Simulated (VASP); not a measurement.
A run of VASP 6.6.1 is set up as follows.

POSCAR

```
CaSe
1.0
    4.1316821748      0.0000000000      0.0000000000
   -2.0658410874      3.5781417237      0.0000000000
    0.0000000000      0.0000000000      7.1625032124
Ca Se
2 2
Direct
    0.0000000000      0.0000000000      0.0000000000
    0.0000000000      0.0000000000      0.5000000000
    0.3333333333      0.6666666667      0.2500000000
    0.6666666667      0.3333333333      0.7500000000
```

File INCAR.step1:

```
ALGO = Normal
EDIFF = 1E-8
ENCUT = 500
GGA = PE
ISMEAR = 0
LASPH = True
LCHARG = False
LREAL = False
LWAVE = True
NELM = 80
PREC = Accurate
SIGMA = 0.01
```

The input INCAR.step2:

```
ALGO = Exact
EDIFF = 1E-8
ENCUT = 500
GGA = PE
ISMEAR = 0
ISTART = 1
LASPH = True
LCHARG = False
LOPTICS = True
LREAL = False
LWAVE = True
NBANDS = 188
NELM = 1
PREC = Accurate
SIGMA = 0.01
```

File INCAR.step3:

```
ALGO = EVGW0
EDIFF = 1E-8
ENCUT = 500
ENCUTGW = 80.0
GGA = PE
ISMEAR = 0
ISTART = 1
LASPH = True
LCHARG = False
LREAL = False
LWAVE = False
NBANDS = 188
NBANDSGW = 24
NELMGW = 1
NOMEGA = 96
OMEGAMAX = 20
PREC = Accurate
PRECFOCK = Fast
SIGMA = 0.01
```

The input KPOINTS:

```
k-points
0
Gamma
  6 6 2
```

Potentials or basis: VASP PAW PBE potentials, release 64 (Ca_sv_GW, Se_GW).

Launch:

```bash
$ cat potpaw_PBE.64/Ca_sv_GW/POTCAR potpaw_PBE.64/Se_GW/POTCAR > POTCAR
$ cp INCAR.step1 INCAR
$ mpirun -np 1 vasp_std > vasp.out
$ cp INCAR.step2 INCAR
$ mpirun -np 1 vasp_std > vasp.out
$ cp INCAR.step3 INCAR
$ mpirun -np 1 vasp_std > vasp.out
```

**Question.** Predict the quasiparticle gap.

**Answer.** 3.79 eV.

**Question.** Predict the least direct quasiparticle gap.

**Answer.** 4.19 eV.

**Question.** Estimate the least direct gap of the starting levels on the mesh.

**Answer.** 2.43 eV.

**Question.** Estimate the band gap of the starting levels on the mesh.

**Answer.** 2.20 eV.

Caveat: the k points lie up to 0.44 Å⁻¹ apart; bands, screening cutoff and mesh are small and nothing is extrapolated, so the quasiparticle values aren't converged.

Timing: the VASP run behind this (4 atoms in its input) took 22 min of wall time on one MPI rank of AMD EPYC 9R45 (Zen 5). The host was shared, so the time is rough.
